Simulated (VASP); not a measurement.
# TaC (Fm-3m) in VASP: further runs

The runs below take TaC through single point, relaxation of cell and atoms, with PBE, revPBE, BLYP+D3(BJ).

Program: VASP 6.6.1. These are calculated values, not measurements. Logs are shortened: lines on timing, memory, paths and dates and some standing lists are left out, and cuts for length are marked.

## Step 1: The cell of the first run

The structure is cubic, space group Fm-3m (No. 225). Conventional cell: a = 4.446 Å, b = 4.446 Å, c = 4.446 Å, α = 90.00°, β = 90.00°, γ = 90.00°. Ta (site symmetry m-3m) has 6 C at 2.22 Å within 2.9 Å. Within 2.9 Å of C (site symmetry m-3m) lie 6 Ta at 2.22 Å.

## Step 2: Single point, PBE

Contents of INCAR:

```
SYSTEM = TaC
  ALGO = Normal
  EDIFF = 1E-6
  ENCUT = 600
  GGA = PE
  GGA_COMPAT = .False.
  ISIF = 2
  ISMEAR = -1
  LASPH = .True.
  LCHARG = .False.
  LREAL = .False.
  LWAVE = .False.
  NBANDS = 14
  NELM = 120
  PREC = Accurate
  SIGMA = 0.04
```

Contents of KPOINTS:

```
k-points
0
Gamma
  6 6 6
  0 0 0
```

Contents of POSCAR:

```
TaC
1.0
    0.0000000000      2.2230000000      2.2230000000
    2.2230000000      0.0000000000      2.2230000000
    2.2230000000      2.2230000000      0.0000000000
Ta C
1 1
Direct
    0.0000000000      0.0000000000      0.0000000000
    0.5000000000      0.5000000000      0.5000000000
```

Potentials or basis: VASP PAW PBE potentials, release 64 (Ta_pv, C).

Started as:

```
$ cat potpaw_PBE.64/Ta_pv/POTCAR potpaw_PBE.64/C/POTCAR > POTCAR
$ mpirun -np 1 vasp_std > vasp.out
```

OUTCAR:

```text
SYSTEM = TaC
   EDIFF = 1E-6
   ENCUT = 600
   GGA = PE
   ISIF = 2
   ISMEAR = -1
   LASPH = .True.
   LREAL = .False.
   NELM = 120
   PREC = Accurate

 ion  position               nearest neighbor table
   1  0.000  0.000  0.000-   2 2.22   2 2.22   2 2.22   2 2.22   2 2.22   2 2.22
   2  0.500  0.500  0.500-   1 2.22   1 2.22   1 2.22   1 2.22   1 2.22   1 2.22

  LATTYP: Found a face centered cubic cell.
 ALAT       =     4.4460000000

  Lattice vectors:

 A1 = (   0.0000000000,   2.2230000000,   2.2230000000)
 A2 = (   2.2230000000,   0.0000000000,   2.2230000000)
 A3 = (   2.2230000000,   2.2230000000,   0.0000000000)

Analysis of symmetry for initial positions (statically):
=====================================================================
 Subroutine PRICEL returns:
 Original cell was already a primitive cell.

 Routine SETGRP: Setting up the symmetry group for a
 face centered cubic supercell.

 Subroutine GETGRP returns: Found 48 space group operations
 (whereof 48 operations were pure point group operations)
 out of a pool of 48 trial point group operations.

The static configuration has the point symmetry O_h .

Analysis of symmetry for dynamics (positions and initial velocities):
=====================================================================
 Subroutine PRICEL returns:
 Original cell was already a primitive cell.

 Routine SETGRP: Setting up the symmetry group for a
 face centered cubic supercell.

 Subroutine GETGRP returns: Found 48 space group operations
 (whereof 48 operations were pure point group operations)
 out of a pool of 48 trial point group operations.

The dynamic configuration has the point symmetry O_h .

 Subroutine INISYM returns: Found 48 space group operations
 (whereof 48 operations are pure point group operations),
 and found     1 'primitive' translations

----------------------------------------------------------------------------------------

                                     Primitive cell

  volume of cell :      21.9709

  direct lattice vectors                    reciprocal lattice vectors
     0.000000000  2.223000000  2.223000000    -0.224921278  0.224921278  0.224921278
     2.223000000  0.000000000  2.223000000     0.224921278 -0.224921278  0.224921278
     2.223000000  2.223000000  0.000000000     0.224921278  0.224921278 -0.224921278

  length of vectors
     3.143796749  3.143796749  3.143796749     0.389575080  0.389575080  0.389575080

  position of ions in fractional coordinates (direct lattice)
     0.000000000  0.000000000  0.000000000
     0.500000000  0.500000000  0.500000000

  ion indices of the primitive-cell ions
   primitive index   ion index
                 1           1
                 2           2

----------------------------------------------------------------------------------------

 KPOINTS: k-points

Automatic generation of k-mesh.
 Grid dimensions read from file:
 generate k-points for:    6    6    6

 Generating k-lattice:

  Cartesian coordinates                     Fractional coordinates (reciprocal lattice)
    -0.037486880  0.037486880  0.037486880     0.166666667  0.000000000  0.000000000
     0.037486880 -0.037486880  0.037486880     0.000000000  0.166666667  0.000000000
     0.037486880  0.037486880 -0.037486880     0.000000000  0.000000000  0.166666667

  Length of vectors
     0.064929180  0.064929180  0.064929180

  Shift w.r.t. Gamma in fractional coordinates (k-lattice)
     0.000000000  0.000000000  0.000000000

 Subroutine IBZKPT returns following result:
 ===========================================

 Found     16 irreducible k-points:

 Following reciprocal coordinates:
            Coordinates               Weight
  0.000000  0.000000  0.000000      1.000000
  0.166667  0.000000  0.000000      8.000000
  0.333333  0.000000  0.000000      8.000000
  0.500000  0.000000  0.000000      4.000000
  0.166667  0.166667  0.000000      6.000000
  0.333333  0.166667  0.000000     24.000000
[... 8 lines left out ...]
 -0.333333  0.333333  0.166667     24.000000
 -0.333333  0.500000  0.166667     12.000000
   k-points           NKPTS =     16   k-points in BZ     NKDIM =     16   number of bands    NBANDS=     14
   number of dos      NEDOS =    301   number of ions     NIONS =      2
   total plane-waves  NPLWV =  21952
   dimension x,y,z NGX =    28 NGY =   28 NGZ =   28
   dimension x,y,z NGXF=    56 NGYF=   56 NGZF=   56
   ions per type =               1   1
   NGX,Y,Z   is equivalent  to a cutoff of  14.81, 14.81, 14.81 a.u.
   NGXF,Y,Z  is equivalent  to a cutoff of  29.61, 29.61, 29.61 a.u.
 SYSTEM =  TaC
   PREC   = accura    normal or accurate (medium, high low for compatibility)
   ISTART =      0    job   : 0-new  1-cont  2-samecut
   ICHARG =      2    charge: 1-file 2-atom 10-const
   ISPIN  =      1    spin polarized calculation?
   LNONCOLLINEAR =      F non collinear calculations
   LSORBIT =      F    spin-orbit coupling
   LASPH  =      T    aspherical Exc in radial PAW
   ENCUT  =  600.0 eV  44.10 Ry    6.64 a.u.   6.28  6.28  6.28*2*pi/ulx,y,z
   NELM   =    120;   NELMIN=  2; NELMDL= -5     # of ELM steps
   EDIFF  = 0.1E-05   stopping-criterion for ELM
   LREAL  =      F    real-space projection
   EDIFFG = 0.1E-04   stopping-criterion for IOM
   NSW    =      0    number of steps for IOM
   IBRION =     -1    ionic relax: 0-MD 1-quasi-New 2-CG
   NFREE  =      0    steps in history (QN), initial steepest desc. (CG)
   ISIF   =      2    stress and relaxation
   ISYM   =      2    0-nonsym 1-usesym 2-fastsym
   POTIM  = 0.5000    time-step for ionic-motion
   TEBEG  =    0.0;   TEEND  =   0.0 temperature during run
   PSTRESS=    0.0 pullay stress
   NELECT =      15.0000    total number of electrons
   NUPDOWN=      -1.0000    fix difference up-down
   EMIN   =  10.00;   EMAX   =-10.00  energy-range for DOS
   EFERMI =   0.00;   METHOD = LEGACY
   ISMEAR =    -1;   SIGMA  =   0.04  broadening in eV -4-tet -1-fermi 0-gaus
   EFERMI_NEDOS =   21; number of points for ismear=-14 and -15
   IALGO  =     38    algorithm
   IMIX   =      4    mixing-type and parameters
     AMIX     =   0.40;   BMIX     =  1.00
     AMIX_MAG =   1.60;   BMIX_MAG =  1.00
  volume/ion in A,a.u.               =      10.99        74.13
  Fermi-wavevector in a.u.,A,eV,Ry     =   1.441526  2.724089 28.272865  2.077997
  Thomas-Fermi vector in A             =   2.560148
   LORBIT       =      0    0 simple, 1 ext, 2 COOP (PROOUT), +10 PAW based schemes
   GGA     = PE    functional components
   LHFCALC =     F    Hartree Fock is set to
   AEXX    =    0.0000 exact exchange contribution
   IVDW    =     0    specifies the selected vdW correction
   LEPSILON=     F    determine dielectric tensor
   LRPA    =     F    only Hartree local field effects (RPA)
 non-spin polarized calculation
  energy-cutoff  :      600.00
  volume of cell :       21.97
 maximum number of plane-waves:       754
 NGX is ok and might be reduce to    28
   NGX = 13   NGY = 13   NGZ = 13

 number of electron      14.9999999 magnetization

 Free energy of the ion-electron system (eV)
  ---------------------------------------------------
  ext. energy  EPLUGINS =         0.00000000
  ---------------------------------------------------
  free energy    TOTEN  =       -22.18899619 eV

  energy without entropy =      -22.18085336  energy(sigma->0) =      -22.18492477

 E-fermi :   8.3947     XC(G=0): -13.2337

 val. band max:        8.3785429512   @ k =   0.5000   0.3333   0.1667
 cond. band min:       8.5128441448   @ k =  -0.3333   0.5000   0.1667
 fundamental gap:      0.1343011936
 Fermi energy:         8.3947091974

 k-point     1 :       0.0000    0.0000    0.0000
  band No.  band energies     occupation
      1     -26.5468      2.00000
      2     -26.5468      2.00000
      3     -26.5468      2.00000
      4      -6.4232      2.00000
      5       7.1322      2.00000
      6       7.1322      2.00000
      7       7.1322      2.00000
      8       7.9390      1.99998
      9       7.9390      1.99998
     10       7.9390      1.99998
     11       9.1415      0.00000
     12       9.1415      0.00000
     13      15.0884      0.00000
     14      18.5211      0.00000

 k-point     2 :       0.1667    0.0000    0.0000
  band No.  band energies     occupation
      1     -26.7392      2.00000
      2     -26.5662      2.00000
      3     -26.5662      2.00000
      4      -5.6606      2.00000
      5       4.7104      2.00000
      6       5.3646      2.00000
      7       5.3646      2.00000
      8       8.0921      1.99896
      9       8.0921      1.99896
     10       8.9930      0.00000
     11      12.2919      0.00000
     12      12.2919      0.00000
     13      16.3384      0.00000
     14      20.2903      0.00000

 k-point     3 :       0.3333    0.0000    0.0000
  band No.  band energies     occupation
      1     -27.1048      2.00000
      2     -26.6046      2.00000
      3     -26.6046      2.00000
      4      -3.7543      2.00000
      5       1.7367      2.00000
      6       3.5552      2.00000
      7       3.5552      2.00000
      8       9.9141      0.00000
      9       9.9141      0.00000
     10      10.2315      0.00000
     11      16.1923      0.00000
     12      16.1923      0.00000
     13      16.6384      0.00000
     14      21.5019      0.00000

 k-point     4 :       0.5000    0.0000    0.0000
  band No.  band energies     occupation
      1     -27.2790      2.00000
      2     -26.6237      2.00000
      3     -26.6237      2.00000
      4      -1.9460      2.00000
      5      -0.3281      2.00000
      6       2.9314      2.00000
      7       2.9314      2.00000
      8      11.2341      0.00000
      9      11.2341      0.00000
     10      12.2086      0.00000
     11      13.8773      0.00000
     12      18.4921      0.00000
     13      18.4921      0.00000
     14      20.9261      0.00000

 k-point     5 :       0.1667    0.1667    0.0000
  band No.  band energies     occupation
      1     -26.7247      2.00000
      2     -26.6112      2.00000
      3     -26.6112      2.00000
      4      -5.4768      2.00000
      5       3.7540      2.00000
      6       6.0544      2.00000
      7       6.1051      2.00000
      8       6.1051      2.00000
      9       9.5702      0.00000
     10      10.2962      0.00000
     11      10.2962      0.00000
[... 140 lines left out ...]
 k-point    14 :       0.5000    0.3333    0.1667
  band No.  band energies     occupation
      1     -27.0805      2.00000
      2     -26.8310      2.00000
      3     -26.6927      2.00000
      4      -3.4693      2.00000
      5       1.7984      2.00000
      6       3.6703      2.00000
      7       4.0239      2.00000
      8       8.3785      1.19937
      9      11.7140      0.00000
     10      12.2977      0.00000
     11      12.9343      0.00000
     12      16.6559      0.00000
     13      19.4350      0.00000
     14      20.3930      0.00000

 k-point    15 :      -0.3333    0.3333    0.1667
  band No.  band energies     occupation
      1     -27.1027      2.00000
      2     -26.9101      2.00000
      3     -26.7349      2.00000
      4      -3.1057      2.00000
      5       1.7503      2.00000
      6       3.4168      2.00000
      7       3.8053      2.00000
      8       9.9925      0.00000
      9      10.0252      0.00000
     10      12.3925      0.00000
     11      15.1168      0.00000
     12      15.5075      0.00000
     13      19.6447      0.00000
     14      21.1187      0.00000

 k-point    16 :      -0.3333    0.5000    0.1667
  band No.  band energies     occupation
      1     -27.1005      2.00000
      2     -26.9031      2.00000
      3     -26.8106      2.00000
      4      -3.6835      2.00000
      5       3.4862      2.00000
      6       3.5626      2.00000
      7       3.8499      2.00000
      8       8.5128      0.09915
      9      11.5131      0.00000
     10      12.6367      0.00000
     11      13.0952      0.00000
     12      15.1554      0.00000
     13      19.3602      0.00000
     14      20.9319      0.00000

------------------------ aborting loop because EDIFF is reached ----------------------------------------

  FORCE on cell =-STRESS in cart. coord.  units (eV):
  Direction    XX          YY          ZZ          XY          YZ          ZX
  --------------------------------------------------------------------------------------
  -------------------------------------------------------------------------------------
  Total        0.9815990      0.9815990      0.9815990      0.0000000      0.0000000      0.0000000
  in kB       71.5807580     71.5807580     71.5807580      0.0000000      0.0000000      0.0000000
  external PRESSURE =      71.5807580 kB  Pullay stress =       0.0000000 kB

 VOLUME and BASIS-vectors are now :
 -----------------------------------------------------------------------------
  energy-cutoff  :      600.00
  volume of cell :       21.97
      direct lattice vectors                 reciprocal lattice vectors
     0.000000000  2.223000000  2.223000000    -0.224921278  0.224921278  0.224921278
     2.223000000  0.000000000  2.223000000     0.224921278 -0.224921278  0.224921278
     2.223000000  2.223000000  0.000000000     0.224921278  0.224921278 -0.224921278

 POSITION                                       TOTAL-FORCE (eV/Angst)
 -----------------------------------------------------------------------------------
      0.00000      0.00000      0.00000         0.000000      0.000000      0.000000
      2.22300      2.22300      2.22300        -0.000000      0.000000     -0.000000
 -----------------------------------------------------------------------------------
    total drift:                                0.000000      0.000000      0.000000

  FREE ENERGIE OF THE ION-ELECTRON SYSTEM (eV)
  ---------------------------------------------------
  free  energy   TOTEN  =       -22.1889961856 eV

  energy  without entropy=      -22.1808533589  energy(sigma->0) =      -22.18492477
```

It took 9 s on 1 thread of Intel Xeon 6975P-C, shared host; peak memory 0.16 GiB.

What came out:

```yaml
Free_energy: -22.1890 eV
Pressure: 7.2 GPa
```

Caveat: the k points lie up to 0.41 Å⁻¹ apart; spin-orbit coupling is left out, which moves the levels of the heavy elements.

## Step 3: Single point, PBE

Contents of INCAR:

```
SYSTEM = TaC
PREC = Accurate
ENCUT = 600
EDIFF = 1E-6
ISMEAR = 0
SIGMA = 0.023
LREAL = .FALSE.
LASPH = .TRUE.
NELM = 120
ALGO = Normal
ISIF = 2
LWAVE = .FALSE.
LCHARG = .FALSE.
GGA = PE
NBANDS = 14
GGA_COMPAT = .FALSE.
```

Contents of KPOINTS:

```
Automatic mesh
0
G
  10 10 10
  0 0 0
```

POSCAR is that of step 2.

Potentials or basis: VASP PAW PBE potentials, release 64 (Ta_pv, C).

Started as:

```
$ cat potpaw_PBE.64/Ta_pv/POTCAR potpaw_PBE.64/C/POTCAR > POTCAR
$ mpirun -np 1 vasp_std > vasp.out
```

Wall time 18 s (1 thread of Intel Xeon 6975P-C, shared host); peak memory 0.17 GiB.

It converged, with:

```
Free energy : -22.2030 eV
Pressure    : 7.2 GPa
```

Levels at points of the mesh, in eV from the Fermi level:
```csv
k point,band 4,band 5,band 6,band 7,band 8,band 9,band 10,band 11,band 12,band 13
"(0.00, 0.00, 0.00)",-14.78,-1.26,-1.26,-1.26,-0.41,-0.41,-0.41,0.75,0.75,6.73
"(0.50, 0.00, 0.00)",-10.30,-8.70,-5.44,-5.44,2.83,2.83,3.82,5.50,10.12,10.12
"(0.50, 0.50, 0.00)",-12.68,-4.55,-4.50,-1.69,-1.69,2.72,4.22,4.22,7.04,8.30
```

Caveat: spin-orbit coupling is left out, which moves the levels of the heavy elements.

## Step 4: Single point, revPBE

Contents of INCAR:

```
  PREC = Accurate
  ENCUT = 600
  EDIFF = 1E-6
  ISMEAR = -1
  SIGMA = 0.05
  LREAL = F
  LASPH = T
  NELM = 120
  ALGO = Normal
  ISIF = 2
  LWAVE = F
  LCHARG = T
  GGA = RE
  LELF = T
  LVHAR = T
  NBANDS = 14
  GGA_COMPAT = F
```

Contents of KPOINTS:

```
Automatic mesh
0
Gamma
  10 10 10
```

POSCAR is that of step 3.

Started as:

```
$ cat potpaw_PBE.64/Ta_pv/POTCAR potpaw_PBE.64/C/POTCAR > POTCAR
$ mpirun -np 1 vasp_std > vasp.out
```

Wall time 19 s (1 thread of Intel Xeon 6975P-C, shared host); peak memory 0.17 GiB.

The run converged. Its results:

| Quantity | Value |
| --- | --- |
| Free energy | -21.3851 eV |
| Pressure | 10.3 GPa |

Levels at points of the mesh, in eV from the Fermi level:
```tsv
k point	band 4	band 5	band 6	band 7	band 8	band 9	band 10	band 11	band 12	band 13
(0.00, 0.00, 0.00)	-14.86	-1.29	-1.29	-1.29	-0.45	-0.45	-0.45	0.71	0.71	6.67
(0.50, 0.00, 0.00)	-10.40	-8.74	-5.48	-5.48	2.81	2.81	3.80	5.44	10.10	10.10
(0.50, 0.50, 0.00)	-12.76	-4.60	-4.54	-1.74	-1.74	2.68	4.19	4.19	7.01	8.26
```

Caveat: the PAW data sets were made with another functional, which shifts forces and pressure a little; spin-orbit coupling is left out, which moves the levels of the heavy elements.

[end of part 1 of 2]
